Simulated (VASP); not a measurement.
Write the native input for VASP 6.6.1 that does the following.

| Property | Result |
| --- | --- |
| Task | single point |
| Functional | PBE |
| Dispersion | D3(BJ) |
| Potentials or basis | VASP PAW PBE potentials, release 64 (Si, S) |
| Cutoff | 400 eV |
| k mesh | 2 × 2 × 2, shifted |
| Occupations | fermi-dirac, width 0.02 eV |
| Spin | no spin polarisation |
| Dipole correction | no |
| Further INCAR settings | ALGO = Normal; EDIFF = 1e-06; NBANDS = 63 |

The structure of SiS2 lies in POSCAR:

```
SiS2
1.0
    5.6500000000      0.0000000000      0.0000000000
    0.0000000000      9.5700000000      0.0000000000
   -2.8250000000     -4.7850000000      8.3100000000
Si S
6 12
Direct
    0.2543681144      0.2501520012      0.4940335740
    0.5774882671      0.5849174208      0.1725765343
    0.8993046369      0.9168326306      0.8342036101
    0.0865559853      0.0871318272      0.1655572804
    0.4149680539      0.4135315485      0.8326879663
    0.7582596328      0.7502007846      0.5007865223
    0.4531835901      0.5556300635      0.3384900120
    0.7888752103      0.8829490709      0.0072049338
    0.1349650145      0.2127645659      0.6611696751
    0.2065018299      0.1166078862      0.9949031288
    0.5360124216      0.4503652937      0.6664942238
    0.8903223521      0.7756223802      0.3363264741
    0.3887829691      0.0534941980      0.3285110710
    0.7182227322      0.3866948802      1.0010079422
    0.0461619401      0.7248501201      0.6718962696
    0.2818762761      0.6134397589      1.0029507822
    0.6121977933      0.9438140308      0.6606702768
    0.9508301621      0.2813447410      0.3305105897
```

This cell differs from its parent crystal: dynamics (nve) at 200 K, volume x 1.0, from the last frame before.

The input as run:

INCAR

```
PREC = Accurate ; ENCUT = 400
EDIFF = 1E-6 ; ISMEAR = -1
SIGMA = 0.02 ; LREAL = False
LASPH = True ; NELM = 120
ALGO = Normal ; ISIF = 2
LWAVE = False ; LCHARG = True
GGA = PE ; IVDW = 12
LELF = True ; LVHAR = True
NBANDS = 63 ; GGA_COMPAT = False
```

KPOINTS

```
Automatic mesh
0
Gamma
  2 2 2
  0.5 0.5 0.5
```

Potentials or basis: VASP PAW PBE potentials, release 64 (Si, S).

Run with:

```console
$ cat potpaw_PBE.64/Si/POTCAR potpaw_PBE.64/S/POTCAR > POTCAR
$ mpirun -np 1 vasp_std > vasp.out
```

It gave:

```yaml
Pressure: -0.3 GPa
Largest_force: 1.082 eV/Å
Band_gap_on_the_k_mesh: 3.19 eV
Dispersion_energy_per_atom: -0.233 eV
```

Caveat: the k points lie up to 0.59 Å⁻¹ apart; the atoms stand as in a frame of molecular dynamics; a shifted mesh leaves out Γ, where band edges can lie; forces of over 1 eV/Å act on the atoms, so gaps and moduli don't describe the material at rest.

Wall time 6 min on 1 thread of Intel Xeon 8259CL, on a shared host, peak memory 0.45 GiB.
